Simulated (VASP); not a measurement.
Input of a VASP 6.6.1 run:

File INCAR:

```
PREC     = Accurate       # precision mode
ENCUT    = 520            # plane-wave cutoff, eV
EDIFF    = 1E-6           # SCF threshold, eV
ISMEAR   = 0              # smearing method
SIGMA    = 0.15           # smearing width, eV
LREAL    = False          # projectors in reciprocal space
LASPH    = True           # aspherical terms in the spheres
NELM     = 60             # most SCF steps
ALGO     = Normal         # electronic algorithm
ISIF     = 2              # what is computed and relaxed
LWAVE    = False          # write WAVECAR
LCHARG   = False          # write CHGCAR
GGA      = PE             # functional
IVDW     = 12             # dispersion correction
NBANDS   = 11             # bands
```

Contents of KPOINTS:

```
regular mesh
0
Gamma
  21 21 12
```

Contents of POSCAR:

```
C
1.0
    2.4646600538      0.0000000000      0.0000000000
   -1.2323300269      2.1344582183      0.0000000000
    0.0000000000      0.0000000000      3.5719697732
C
2
Direct
    0.3089892053      0.6666666667      0.0000000000
    0.6910107947      0.3333333333      0.0000000000
```

Potentials or basis: VASP PAW PBE potentials, release 64 (C).

Launch:

```console
$ cat potpaw_PBE.64/C/POTCAR > POTCAR
$ mpirun -np 1 vasp_std > vasp.out
```

(1) Predict the dispersion energy per atom.

(2) Estimate the largest force.

(3) Estimate the pressure.

(4) What does it give for the band gap on the k mesh?

## Answers

(1) -0.145 eV.

(2) 6.518 eV/Å.

(3) 6.5 GPa.

(4) zero (bands 4 and 5 overlap by 0.45 eV).

Caveat: the cell differs from its parent crystal (atoms displaced along a vibrational mode); the stress differs along the axes, from -0 to 11 GPa; forces of over 1 eV/Å act on the atoms, so gaps and moduli don't describe the material at rest.

Time and hardware: the PBE+D3(BJ) single point behind this (2 atoms in its input) took 2.9 min (wall time) on one MPI rank of Intel Xeon Platinum 8259CL (Skylake/Cascade Lake). The host was shared, so the time is rough.
